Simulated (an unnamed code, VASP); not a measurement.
This is a calculation of P for the unnamed code.

Contents of input.yaml:

```yaml
crystal:
  lattice:
    - [3.4150768288, 0.0, 0.0]
    - [0.0, 36.2513122296, 0.0]
    - [0.0, 0.0, 4.63208471]
  atoms:
    - { symbol: P, position: [0.5, 0.97026143, 0.90784928] }
    - { symbol: P, position: [0.5, 0.02973857, 0.09215072] }
    - { symbol: P, position: [0.0, 0.02973857, 0.40784928] }
    - { symbol: P, position: [0.0, 0.97026143, 0.59215072] }
hamiltonian:
  xc: pbesol
  pseudopotentials: { kind: paw }
kpoints:
  mp_grid: { grid: [7, 1, 5] }
scf:
  occupations: { method: fermi_dirac, width: 0.05 }
output:
  forces: true
  stress: true
  eigenvalues: true
relax:
  f_tol: 0.01
  max_steps: 40
```

Potentials or basis: unnamed-code PAW.

Run with:

```console
$ dft run input.yaml --threads 2 --pin off --max-ram 5632MiB --backend cpu --events-out ev --progress --plain --runs-dir out
```

Question: Translate it to VASP 6.6.1. Potentials there: VASP PAW PBE potentials, release 64 (P).

Answer: As run (the cutoff follows the program's own potentials):

INCAR

```
SYSTEM = P
PREC = Accurate ; ENCUT = 520
EDIFF = 1E-7 ; ISMEAR = -1
SIGMA = 0.05 ; LREAL = .FALSE.
LASPH = .TRUE. ; NELM = 80
ALGO = Normal ; ISIF = 2
LWAVE = .FALSE. ; LCHARG = .FALSE.
GGA = PS ; IBRION = 2
NSW = 60 ; EDIFFG = -0.01
```

KPOINTS

```
Automatic mesh
0
G
  7 1 5
  0 0 0
```

The input POSCAR:

```
P
1.0
    3.4150768288      0.0000000000      0.0000000000
    0.0000000000     36.2513122296      0.0000000000
    0.0000000000      0.0000000000      4.6320847100
P
4
Direct
    0.5000000000      0.9702614300      0.9078492800
    0.5000000000      0.0297385700      0.0921507200
    0.0000000000      0.0297385700      0.4078492800
    0.0000000000      0.9702614300      0.5921507200
```

Potentials or basis: VASP PAW PBE potentials, release 64 (P).

Launch:

```console
$ cat potpaw_PBE.64/P/POTCAR > POTCAR
$ mpirun -np 1 vasp_std > vasp.out
```

Both were run:

|  | VASP | unnamed code | unnamed code less VASP |
| --- | --- | --- | --- |
| gap on the k mesh at the Fermi level, each at its own relaxed structure (eV) | 1.09 | 1.07 | -0.020 |

VASP's potentials were made for PBE, not for PBEsol.

Noted on the unnamed code's run: odd divisions of the mesh miss points on the zone boundary, where band edges often lie, so the gap on the mesh can be too wide.

Cost of the runs:

- unnamed code: 71 s of wall time on 2 threads of an Intel Xeon at 2.5 GHz (Skylake/Cascade Lake), started by `dft run input.yaml --threads 2 --pin off --max-ram 5632MiB --backend cpu --events-out ev --progress --plain --runs-dir out`.

Each run was timed once on a host shared with other jobs, which can slow it. The unnamed code's time covers its whole relaxation, of 4 steps. The unnamed code was a development build.
